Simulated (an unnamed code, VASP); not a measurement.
# FeO in VASP and in the unnamed code

```
CELL_PARAMETERS angstrom
0.00000 2.16309 2.16309
2.16309 0.00000 2.16309
2.16309 2.16309 0.00000
ATOMIC_POSITIONS crystal
Fe 0.00000 0.00000 0.00000
O 0.50000 0.50000 0.50000
```

Alike in both runs: task single point; functional PBEsol; k mesh 9 × 9 × 9; collinear spin; Hubbard terms Fe d U = 2.06 eV.

```csv
,VASP,unnamed code
version,VASP 6.6.1,unnamed code
potentials or method,"VASP PAW PBE potentials, release 64 (Fe, O), cutoff 600 eV",PAW plane waves
occupations,"fermi-dirac, width 0.1 eV",fermi-dirac
valence electrons in the cell,14,22
```

The unnamed code gave:

| Property | Result |
| --- | --- |
| pressure (GPa) | -3.5 |
| traceless stress, the component that is largest in VASP (GPa) | 1.68 |
| net moment per atom (μB) | 2.00 |
| size of the moment on the site where the two differ most (μB) | 3.46 |

**Question.** What did VASP give for the same quantities?

**Answer.** Pressure (GPa): -10.0; traceless stress, the component that is largest in VASP (GPa): 0.00; net moment per atom (μB): 2.00; size of the moment on the site where the two differ most (μB): 3.71.

VASP's potentials were made for PBE, not for PBEsol. Site moments also hang on the region over which each program counts them. The programs project onto different local orbitals, so the same U acts differently, and such runs can settle in different states. VASP's potentials hold 14 valence electrons a cell and the unnamed code's 22, so a difference there can come from the potentials and not from the codes. The unnamed code's warnings: filled band counts differ across k points, stability check not made.
